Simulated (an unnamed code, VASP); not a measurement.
**Two plane-wave programs on SiO2**

The input INCAR:

```
PREC = Accurate ; ENCUT = 520
EDIFF = 1E-7 ; ISMEAR = -1
SIGMA = 0.02 ; LREAL = F
LASPH = T ; NELM = 120
ALGO = Normal ; ISIF = 2
LWAVE = F ; LCHARG = F
GGA = PE ; IBRION = 2
NSW = 80 ; EDIFFG = -0.02
GGA_COMPAT = F ; NELMIN = 4
```

Contents of KPOINTS:

```
Automatic mesh
0
Gamma
  7 7 6
```

POSCAR

```
SiO2
1.0
    4.7429520545      0.0000000000      0.0000000000
   -2.3714760273      4.1075169682      0.0000000000
    0.0000000000      0.0000000000      5.2689975850
Si O
3 6
Direct
    0.4550977277      0.0000000000      0.8333333333
    0.0000000000      0.4550977277      0.1666666667
    0.5449022723      0.5449022723      0.5000000000
    0.4030885748      0.2910146701      0.7334557890
    0.2910146701      0.4030885748      0.2665442110
    0.7089853299      0.1120739047      0.0667891223
    0.5969114252      0.8879260953      0.5998775444
    0.8879260953      0.5969114252      0.4001224556
    0.1120739047      0.7089853299      0.9332108777
```

Input for the unnamed code:

```yaml
crystal:
  lattice:
    - [4.7429520545, 0.0, 0.0]
    - [-2.3714760273, 4.1075169682, 0.0]
    - [0.0, 0.0, 5.268997585]
  atoms:
    - { symbol: Si, position: [0.4550977277, 0.0, 0.8333333333] }
    - { symbol: Si, position: [0.0, 0.4550977277, 0.1666666667] }
    - { symbol: Si, position: [0.5449022723, 0.5449022723, 0.5] }
    - { symbol: O, position: [0.4030885748, 0.2910146701, 0.733455789] }
    - { symbol: O, position: [0.2910146701, 0.4030885748, 0.266544211] }
    - { symbol: O, position: [0.7089853299, 0.1120739047, 0.0667891223] }
    - { symbol: O, position: [0.5969114252, 0.8879260953, 0.5998775444] }
    - { symbol: O, position: [0.8879260953, 0.5969114252, 0.4001224556] }
    - { symbol: O, position: [0.1120739047, 0.7089853299, 0.9332108777] }
kpoints:
  mp_grid: { grid: [7, 7, 6] }
scf:
  occupations: { method: fermi_dirac, width: 0.02 }
hamiltonian:
  xc: pbe
  pseudopotentials: { kind: paw, frozen_core: stored }
output:
  forces: true
  stress: true
  populations: true
  efg: { quadrupole_moments_barn: { O: -0.02558 } }
relax:
  f_tol: 0.02
  max_steps: 60
```

Change from the starting cell: volume scaled by 0.98, ions relaxed.

Alike in both runs: task relaxation of the atoms; functional PBE; k mesh 7 × 7 × 6; occupations fermi-dirac, width 0.02 eV; no spin polarisation.

|  | VASP | unnamed code |
| --- | --- | --- |
| version | VASP 6.6.1 | unnamed code |
| potentials or method | VASP PAW PBE potentials, release 64 (Si, O) | plane-wave PAW, scalar-relativistic |
| plane-wave cutoff (eV) | 520 | 420 |
| valence electrons in the cell | 48 | 48 |

|  | VASP | unnamed code | unnamed code less VASP |
| --- | --- | --- | --- |
| gap on the k mesh at the Fermi level, each at its own relaxed structure (eV) | 6.14 | 6.15 | +0.002 |

The unnamed code's warnings: stress scf threshold loose.

Run times:

- unnamed code: 15 s of wall time on 4 threads of an Intel Xeon Platinum 8259CL (Skylake/Cascade Lake), started by `dft run input.yaml --threads 4 --pin off --max-ram 8192MiB --backend cpu --events-out ev --progress --plain --runs-dir out`.

Each time is that of a single run on a host shared with other jobs, which can slow it. The unnamed code's time covers its whole relaxation, of 5 steps. The unnamed code was a development build. These times show the scale of the cost.
